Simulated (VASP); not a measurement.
# ZnS (P6_3mc) in VASP: notebook

Aim: see how the results for ZnS move with the level of theory and the settings. Levels: HSE06, PBE0. Tasks: single point.

All numbers are computed with VASP 6.6.1; they aren't measurements. Logs are shortened: lines on timing, memory, paths and dates and some standing lists are left out, and cuts for length are marked.

**1. The cell of the first run**

The structure is hexagonal, space group P6_3mc (No. 186). The conventional cell has a = 3.805 Å, b = 3.805 Å, c = 6.244 Å, α = 90.00°, β = 90.00°, γ = 120.00°. Within 3.1 Å of Zn (site symmetry 3m) lie 4 S at 2.33 to 2.34 Å. Within 3.1 Å of S (site symmetry 3m) lie 4 Zn at 2.33 to 2.34 Å.

**2. Single point, HSE06**

Contents of POSCAR:

```
ZnS
1.0
    3.8054508444      0.0000000000      0.0000000000
   -1.9027254222      3.2956171041      0.0000000000
    0.0000000000      0.0000000000      6.2439931014
Zn S
2 2
Direct
    0.3333333333      0.6666666667      0.0003381269
    0.6666666667      0.3333333333      0.5003381269
    0.3333333333      0.6666666667      0.3746618731
    0.6666666667      0.3333333333      0.8746618731
```

Contents of INCAR.step1:

```
SYSTEM = ZnS
PREC = Accurate
ENCUT = 520
EDIFF = 1E-5
ISMEAR = 0
SIGMA = 0.01
LREAL = .FALSE.
LASPH = .TRUE.
NELM = 60
ALGO = Normal
ISIF = 2
LWAVE = .TRUE.
GGA = PE
NBANDS = 26
KPAR = 4
```

Contents of INCAR.step2:

```
SYSTEM = ZnS
PREC = Accurate
ENCUT = 520
EDIFF = 1E-6
ISMEAR = 0
SIGMA = 0.01
LREAL = .FALSE.
LASPH = .TRUE.
NELM = 60
ALGO = Normal
ISIF = 2
LWAVE = .FALSE.
LCHARG = .TRUE.
GGA = PE
LHFCALC = .TRUE.
HFSCREEN = 0.2079
PRECFOCK = Normal
LVHAR = .TRUE.
ISTART = 1
NBANDS = 26
KPAR = 4
```

Contents of KPOINTS:

```
regular mesh
0
G
  6 6 4
  0 0 0
```

Potentials or basis: VASP PAW PBE potentials, release 64 (Zn, S).

Launch:

```
cat potpaw_PBE.64/Zn/POTCAR potpaw_PBE.64/S/POTCAR > POTCAR
cp INCAR.step1 INCAR
mpirun -np 4 vasp_std > vasp.out
cp INCAR.step2 INCAR
mpirun -np 4 vasp_std > vasp.out
```

OUTCAR:

```text
SYSTEM = ZnS
   PREC = Accurate
   ENCUT = 520
   EDIFF = 1E-6
   ISMEAR = 0
   LREAL = .FALSE.
   LASPH = .TRUE.
   NELM = 60
   ISIF = 2
   GGA = PE
   LHFCALC = .TRUE.
   HFSCREEN = 0.2079
   PRECFOCK = Normal
   ISTART = 1

 ion  position               nearest neighbor table
   1  0.333  0.667  0.000-   4 2.33   4 2.33   4 2.33   3 2.34
   2  0.667  0.333  0.500-   3 2.33   3 2.33   3 2.33   4 2.34
   3  0.333  0.667  0.375-   2 2.33   2 2.33   2 2.33   1 2.34
   4  0.667  0.333  0.875-   1 2.33   1 2.33   1 2.33   2 2.34

  LATTYP: Found a hexagonal cell.
 ALAT       =     3.8054508444
 C/A-ratio  =     1.6408024586

  Lattice vectors:

 A1 = (   3.8054508444,   0.0000000000,   0.0000000000)
 A2 = (  -1.9027254222,   3.2956171041,   0.0000000000)
 A3 = (   0.0000000000,   0.0000000000,   6.2439931014)

Analysis of symmetry for initial positions (statically):
=====================================================================
 Subroutine PRICEL returns:
 Original cell was already a primitive cell.

 Routine SETGRP: Setting up the symmetry group for a
 hexagonal supercell.

 Subroutine GETGRP returns: Found 12 space group operations
 (whereof  6 operations were pure point group operations)
 out of a pool of 24 trial point group operations.

The static configuration has the point symmetry C_3v.
 The point group associated with its full space group is C_6v.

Analysis of symmetry for dynamics (positions and initial velocities):
=====================================================================
 Subroutine PRICEL returns:
 Original cell was already a primitive cell.

 Routine SETGRP: Setting up the symmetry group for a
 hexagonal supercell.

 Subroutine GETGRP returns: Found 12 space group operations
 (whereof  6 operations were pure point group operations)
 out of a pool of 24 trial point group operations.

The dynamic configuration has the point symmetry C_3v.
 The point group associated with its full space group is C_6v.

 Subroutine INISYM returns: Found 12 space group operations
 (whereof  6 operations are pure point group operations),
 and found     1 'primitive' translations

----------------------------------------------------------------------------------------

                                     Primitive cell

  volume of cell :      78.3078

  direct lattice vectors                    reciprocal lattice vectors
     3.805450844  0.000000000  0.000000000     0.262780953  0.151716654  0.000000000
    -1.902725422  3.295617104  0.000000000     0.000000000  0.303433308  0.000000000
     0.000000000  0.000000000  6.243993101     0.000000000  0.000000000  0.160153925

  length of vectors
     3.805450844  3.805450844  6.243993101     0.303433308  0.303433308  0.160153925

  position of ions in fractional coordinates (direct lattice)
     0.333333333  0.666666667  0.000338127
     0.666666667  0.333333333  0.500338127
     0.333333333  0.666666667  0.374661873
     0.666666667  0.333333333  0.874661873

  ion indices of the primitive-cell ions
   primitive index   ion index
                 1           1
                 2           2
                 3           3
                 4           4

----------------------------------------------------------------------------------------

 KPOINTS: regular mesh

Automatic generation of k-mesh.
 Grid dimensions read from file:
 generate k-points for:    6    6    4

 Generating k-lattice:

  Cartesian coordinates                     Fractional coordinates (reciprocal lattice)
     0.043796826  0.025286109  0.000000000     0.166666667 -0.000000000  0.000000000
     0.000000000  0.050572218  0.000000000     0.000000000  0.166666667  0.000000000
     0.000000000  0.000000000  0.040038481     0.000000000  0.000000000  0.250000000

  Length of vectors
     0.050572218  0.050572218  0.040038481

  Shift w.r.t. Gamma in fractional coordinates (k-lattice)
     0.000000000  0.000000000  0.000000000

 Subroutine IBZKPT returns following result:
 ===========================================

 Found     21 irreducible k-points:

 Following reciprocal coordinates:
            Coordinates               Weight
  0.000000  0.000000  0.000000      1.000000
  0.166667 -0.000000  0.000000      6.000000
  0.333333 -0.000000  0.000000      6.000000
  0.500000 -0.000000  0.000000      3.000000
  0.166667  0.166667  0.000000      6.000000
  0.333333  0.166667  0.000000     12.000000
[... 13 lines left out ...]
  0.333333  0.166667  0.500000     12.000000
  0.333333  0.333333  0.500000      2.000000
   k-points           NKPTS =     21   k-points in BZ     NKDIM =    144   number of bands    NBANDS=     26
   number of dos      NEDOS =    301   number of ions     NIONS =      4
   total plane-waves  NPLWV =  37632
   dimension x,y,z NGX =    28 NGY =   28 NGZ =   48
   dimension x,y,z NGXF=    56 NGYF=   56 NGZF=   96
   ions per type =               2   2
   NGX,Y,Z   is equivalent  to a cutoff of  12.23, 12.23, 12.78 a.u.
   NGXF,Y,Z  is equivalent  to a cutoff of  24.46, 24.46, 25.56 a.u.
 SYSTEM =  ZnS
   PREC   = accura    normal or accurate (medium, high low for compatibility)
   ISTART =      1    job   : 0-new  1-cont  2-samecut
   ICHARG =      0    charge: 1-file 2-atom 10-const
   ISPIN  =      1    spin polarized calculation?
   LNONCOLLINEAR =      F non collinear calculations
   LSORBIT =      F    spin-orbit coupling
   LASPH  =      T    aspherical Exc in radial PAW
   ENCUT  =  520.0 eV  38.22 Ry    6.18 a.u.   7.08  7.08 11.61*2*pi/ulx,y,z
   NELM   =     60;   NELMIN=  2; NELMDL=  0     # of ELM steps
   EDIFF  = 0.1E-05   stopping-criterion for ELM
   LREAL  =      F    real-space projection
   EDIFFG = 0.1E-04   stopping-criterion for IOM
   NSW    =      0    number of steps for IOM
   IBRION =     -1    ionic relax: 0-MD 1-quasi-New 2-CG
   NFREE  =      0    steps in history (QN), initial steepest desc. (CG)
   ISIF   =      2    stress and relaxation
   ISYM   =      3    0-nonsym 1-usesym 2-fastsym
   POTIM  = 0.5000    time-step for ionic-motion
   TEBEG  =    0.0;   TEEND  =   0.0 temperature during run
   PSTRESS=    0.0 pullay stress
   NELECT =      36.0000    total number of electrons
   NUPDOWN=      -1.0000    fix difference up-down
   EMIN   =  10.00;   EMAX   =-10.00  energy-range for DOS
   EFERMI =   0.00;   METHOD = LEGACY
   ISMEAR =     0;   SIGMA  =   0.01  broadening in eV -4-tet -1-fermi 0-gaus
   EFERMI_NEDOS =   21; number of points for ismear=-14 and -15
   IALGO  =     38    algorithm
   IMIX   =      1    mixing-type and parameters
     AMIX     =   0.40;   BMIX     =  1.00
     AMIX_MAG =   1.60;   BMIX_MAG =  1.00
  volume/ion in A,a.u.               =      19.58       132.11
  Fermi-wavevector in a.u.,A,eV,Ry     =   1.263496  2.387661 21.720645  1.596422
  Thomas-Fermi vector in A             =   2.396850
   LORBIT       =      0    0 simple, 1 ext, 2 COOP (PROOUT), +10 PAW based schemes
   GGA     = PE    functional components
   LHFCALC =     T    Hartree Fock is set to
   PRECFOCK=normal    Normal, Fast or Accurate (Low or Medium for compatibility)
   ENCUT4O =  -1.0   cutoff for four orbital integrals eV
   NKREDX  =     1    reduce k-point grid by
   NKREDY  =     1    reduce k-point grid by
   NKREDZ  =     1    reduce k-point grid by
   AEXX    =    0.2500 exact exchange contribution
   HFSCREEN=    0.2079 screening length (either q_TF or 0.3 A-1)
   HFSCREENC=   0.2079 screening length for correlation (either q_TF or 0.3 A-1)
   ENCUTFOCK=  -1.0 apply spherical cutoff to Coloumb kernel
   IVDW    =     0    specifies the selected vdW correction
   LEPSILON=     F    determine dielectric tensor
   LRPA    =     F    only Hartree local field effects (RPA)
 non-spin polarized calculation
 Gauss-broadening in eV      SIGMA  =   0.01
  energy-cutoff  :      520.00
  volume of cell :       78.31
 maximum number of plane-waves:      2130
  NGX = 24; NGY = 24; NGZ = 36

 number of electron      35.9999978 magnetization

 Free energy of the ion-electron system (eV)
  ---------------------------------------------------
  ext. energy  EPLUGINS =         0.00000000
  ---------------------------------------------------
  free energy    TOTEN  =       -16.73439219 eV

  energy without entropy =      -16.73439219  energy(sigma->0) =      -16.73439219

 E-fermi :   1.5788     XC(G=0):  -7.9955

 val. band max:        1.4775771112   @ k =   0.0000   0.0000   0.0000
 cond. band min:       4.9100757813   @ k =   0.0000   0.0000   0.0000
 fundamental gap:      3.4324986701
 Fermi energy:         1.5788376086

 k-point     1 :       0.0000    0.0000    0.0000
  band No.  band energies     occupation
      1     -12.9340      2.00000
      2     -11.9290      2.00000
      3      -6.4103      2.00000
      4      -6.3962      2.00000
      5      -6.3962      2.00000
      6      -6.3177      2.00000
[... 18 lines left out ...]
     25      10.5252      0.00000
     26      12.1551      0.00000

 k-point     2 :       0.1667   -0.0000    0.0000
  band No.  band energies     occupation
      1     -12.7355      2.00000
      2     -11.8239      2.00000
      3      -6.3878      2.00000
      4      -6.3686      2.00000
      5      -6.3634      2.00000
      6      -6.2847      2.00000
[... 18 lines left out ...]
     25      10.9660      0.00000
     26      11.3913      0.00000

 k-point     3 :       0.3333   -0.0000    0.0000
  band No.  band energies     occupation
      1     -12.2626      2.00000
      2     -11.6371      2.00000
      3      -6.3471      2.00000
      4      -6.3126      2.00000
      5      -6.2701      2.00000
      6      -6.1717      2.00000
[... 485 lines left out ...]
 k-point    20 :       0.3333    0.1667    0.5000
  band No.  band energies     occupation
      1     -11.7628      2.00000
      2     -11.7628      2.00000
      3      -6.2896      2.00000
      4      -6.2896      2.00000
      5      -6.2177      2.00000
      6      -6.2177      2.00000
[... 18 lines left out ...]
     25      12.0098      0.00000
     26      12.0098      0.00000

 k-point    21 :       0.3333    0.3333    0.5000
  band No.  band energies     occupation
      1     -11.6659      2.00000
      2     -11.6659      2.00000
      3      -6.2472      2.00000
      4      -6.2472      2.00000
      5      -6.2291      2.00000
      6      -6.2291      2.00000
[... 18 lines left out ...]
     25      12.4881      0.00000
     26      12.4881      0.00000

------------------------ aborting loop because EDIFF is reached ----------------------------------------

  FORCE on cell =-STRESS in cart. coord.  units (eV):
  Direction    XX          YY          ZZ          XY          YZ          ZX
  --------------------------------------------------------------------------------------
  -------------------------------------------------------------------------------------
  Total        0.8046345      0.8046345      0.7409155      0.0000000      0.0000000      0.0000000
  in kB       16.4628090     16.4628090     15.1591197      0.0000000      0.0000000      0.0000000
  external PRESSURE =      16.0282459 kB  Pullay stress =       0.0000000 kB

 VOLUME and BASIS-vectors are now :
 -----------------------------------------------------------------------------
  energy-cutoff  :      520.00
  volume of cell :       78.31
      direct lattice vectors                 reciprocal lattice vectors
     3.805450844  0.000000000  0.000000000     0.262780953  0.151716654  0.000000000
    -1.902725422  3.295617104  0.000000000     0.000000000  0.303433308  0.000000000
     0.000000000  0.000000000  6.243993101     0.000000000  0.000000000  0.160153925

 POSITION                                       TOTAL-FORCE (eV/Angst)
 -----------------------------------------------------------------------------------
     -0.00000      2.19708      0.00211        -0.000000     -0.000000     -0.001134
      1.90273      1.09854      3.12411         0.000000      0.000000     -0.001134
     -0.00000      2.19708      2.33939         0.000000      0.000000      0.001134
      1.90273      1.09854      5.46138        -0.000000      0.000000      0.001134
 -----------------------------------------------------------------------------------
    total drift:                               -0.000000     -0.000008     -0.000460

  FREE ENERGIE OF THE ION-ELECTRON SYSTEM (eV)
  ---------------------------------------------------
  free  energy   TOTEN  =       -16.7343921907 eV

  energy  without entropy=      -16.7343921907  energy(sigma->0) =      -16.73439219
```

Wall time 42 min (4 MPI ranks of AMD EPYC 9R45 (Zen 5), shared host); peak memory 0.33 GiB.

What came out:

```yaml
Free_energy: -16.7344 eV
Pressure: 1.6 GPa
Band_gap_on_the_k_mesh: 3.43 eV
```

Stress tensor (GPa, compression positive):
```
1.65 0.00 0.00
0.00 1.65 0.00
0.00 0.00 1.52
```

Caveat: the PAW data sets were made with another functional, which shifts forces and pressure a little.

**3. Single point, PBE0**

POSCAR is that of step 2.

Contents of INCAR.step1:

```
PREC = Accurate
ENCUT = 520
EDIFF = 1E-5
ISMEAR = 0
SIGMA = 0.01
LREAL = False
LASPH = True
NELM = 80
ALGO = Normal
ISIF = 2
LWAVE = True
GGA = PE
NBANDS = 26
KPAR = 4
```

Contents of INCAR.step2:

```
PREC = Accurate
ENCUT = 520
EDIFF = 1E-6
ISMEAR = 0
SIGMA = 0.01
LREAL = False
LASPH = True
NELM = 80
ALGO = Normal
ISIF = 2
LWAVE = False
LCHARG = True
GGA = PE
LHFCALC = True
AEXX = 0.25
PRECFOCK = Normal
LVHAR = True
ISTART = 1
NBANDS = 26
KPAR = 4
```

Contents of KPOINTS:

```
regular mesh
0
Gamma
  6 6 4
```

Potentials or basis: VASP PAW PBE potentials, release 64 (Zn, S).

Launch:

```
cat potpaw_PBE.64/Zn/POTCAR potpaw_PBE.64/S/POTCAR > POTCAR
cp INCAR.step1 INCAR
mpirun -np 4 vasp_std > vasp.out
cp INCAR.step2 INCAR
mpirun -np 4 vasp_std > vasp.out
```

OUTCAR:

```text
PREC = Accurate
   ENCUT = 520
   EDIFF = 1E-6
   ISMEAR = 0
   LREAL = False
   LASPH = True
   NELM = 80
   ISIF = 2
   GGA = PE
   LHFCALC = True
   AEXX = 0.25
   PRECFOCK = Normal
   ISTART = 1

 ion  position               nearest neighbor table
   1  0.333  0.667  0.000-   4 2.33   4 2.33   4 2.33   3 2.34
   2  0.667  0.333  0.500-   3 2.33   3 2.33   3 2.33   4 2.34
   3  0.333  0.667  0.375-   2 2.33   2 2.33   2 2.33   1 2.34
   4  0.667  0.333  0.875-   1 2.33   1 2.33   1 2.33   2 2.34

  LATTYP: Found a hexagonal cell.
 ALAT       =     3.8054508444
 C/A-ratio  =     1.6408024586

  Lattice vectors:

 A1 = (   3.8054508444,   0.0000000000,   0.0000000000)
 A2 = (  -1.9027254222,   3.2956171041,   0.0000000000)
 A3 = (   0.0000000000,   0.0000000000,   6.2439931014)

Analysis of symmetry for initial positions (statically):
=====================================================================
 Subroutine PRICEL returns:
 Original cell was already a primitive cell.
[... 176 lines left out ...]
  free energy    TOTEN  =       -17.86168920 eV

  energy without entropy =      -17.86168920  energy(sigma->0) =      -17.86168920

 E-fermi :   1.1525     XC(G=0):  -7.6152

 val. band max:        1.1022985073   @ k =   0.0000   0.0000   0.0000
 cond. band min:       5.2181163208   @ k =   0.0000   0.0000   0.0000
 fundamental gap:      4.1158178134
 Fermi energy:         1.1525081993

 k-point     1 :       0.0000    0.0000    0.0000
  band No.  band energies     occupation
      1     -13.3733      2.00000
      2     -12.3640      2.00000
      3      -6.8351      2.00000
      4      -6.8210      2.00000
      5      -6.8210      2.00000
      6      -6.7424      2.00000
[... 598 lines left out ...]
     25      12.8618      0.00000
     26      12.8618      0.00000

------------------------ aborting loop because EDIFF is reached ----------------------------------------

  FORCE on cell =-STRESS in cart. coord.  units (eV):
  Direction    XX          YY          ZZ          XY          YZ          ZX
  --------------------------------------------------------------------------------------
  -------------------------------------------------------------------------------------
  Total        0.6823825      0.6823825      0.6203851      0.0000000      0.0000000      0.0000000
  in kB       13.9615348     13.9615348     12.6930687      0.0000000      0.0000000      0.0000000
  external PRESSURE =      13.5387127 kB  Pullay stress =       0.0000000 kB

 VOLUME and BASIS-vectors are now :
 -----------------------------------------------------------------------------
  energy-cutoff  :      520.00
  volume of cell :       78.31
      direct lattice vectors                 reciprocal lattice vectors
     3.805450844  0.000000000  0.000000000     0.262780953  0.151716654  0.000000000
    -1.902725422  3.295617104  0.000000000     0.000000000  0.303433308  0.000000000
     0.000000000  0.000000000  6.243993101     0.000000000  0.000000000  0.160153925

 POSITION                                       TOTAL-FORCE (eV/Angst)
 -----------------------------------------------------------------------------------
     -0.00000      2.19708      0.00211         0.000000     -0.000000     -0.000838
      1.90273      1.09854      3.12411        -0.000000     -0.000000     -0.000838
     -0.00000      2.19708      2.33939        -0.000000      0.000000      0.000838
      1.90273      1.09854      5.46138        -0.000000     -0.000000      0.000838
 -----------------------------------------------------------------------------------
    total drift:                               -0.000001     -0.000007     -0.000051

  FREE ENERGIE OF THE ION-ELECTRON SYSTEM (eV)
  ---------------------------------------------------
  free  energy   TOTEN  =       -17.8616891969 eV

  energy  without entropy=      -17.8616891969  energy(sigma->0) =      -17.86168920
```

OUTCAR.step1:

```text
PREC = Accurate
   ENCUT = 520
   EDIFF = 1E-5
   ISMEAR = 0
   LREAL = False
[... 834 lines left out ...]
     -0.00000      2.19708      0.00211         0.000000      0.000000      0.004958
      1.90273      1.09854      3.12411         0.000000     -0.000000      0.004958
     -0.00000      2.19708      2.33939        -0.000000     -0.000000     -0.004958
      1.90273      1.09854      5.46138        -0.000000     -0.000000     -0.004958
 -----------------------------------------------------------------------------------
    total drift:                               -0.000001     -0.000001      0.000489

  FREE ENERGIE OF THE ION-ELECTRON SYSTEM (eV)
  ---------------------------------------------------
  free  energy   TOTEN  =       -13.6710635262 eV

  energy  without entropy=      -13.6710635262  energy(sigma->0) =      -13.67106353
```

OSZICAR.step1:

```text
N       E                     dE             d eps       ncg     rms          rms(c)
DAV:   1     0.247911997802E+03    0.24791E+03   -0.17098E+04  1092   0.168E+03
DAV:   2     0.983839860964E+01   -0.23807E+03   -0.22796E+03  1116   0.354E+02
DAV:   3    -0.139677103372E+02   -0.23806E+02   -0.23578E+02  1326   0.112E+02
DAV:   4    -0.145192324849E+02   -0.55152E+00   -0.55046E+00  1210   0.170E+01
DAV:   5    -0.145283050707E+02   -0.90726E-02   -0.90700E-02  1366   0.216E+00    0.989E+00
DAV:   6    -0.136814007921E+02    0.84690E+00   -0.16339E+00  1632   0.371E+01    0.759E+00
DAV:   7    -0.136770103718E+02    0.43904E-02   -0.12480E+00  1150   0.654E+00    0.345E+00
DAV:   8    -0.136702707631E+02    0.67396E-02   -0.34845E-02  1332   0.174E+00    0.985E-01
DAV:   9    -0.136707092201E+02   -0.43846E-03   -0.93389E-03  1452   0.129E+00    0.231E-01
DAV:  10    -0.136708487770E+02   -0.13956E-03   -0.58106E-04  1268   0.330E-01    0.949E-02
DAV:  11    -0.136710641330E+02   -0.21536E-03   -0.33209E-04  1138   0.121E-01    0.548E-02
DAV:  12    -0.136710635262E+02    0.60682E-06   -0.12627E-05   968   0.416E-02
   1 F= -.13671064E+02 E0= -.13671064E+02  d E =-.456180E-37
```

It took 41 min on 4 MPI ranks of AMD EPYC 9R45 (Zen 5), shared host; peak memory 0.23 GiB.

What came out:

```
Free energy            : -17.8617 eV
Pressure               : 1.4 GPa
Band gap on the k mesh : 4.12 eV
```

Stress tensor (GPa, compression positive):
```
1.40 0.00 0.00
0.00 1.40 0.00
0.00 0.00 1.27
```

Caveat: the PAW data sets were made with another functional, which shifts forces and pressure a little.
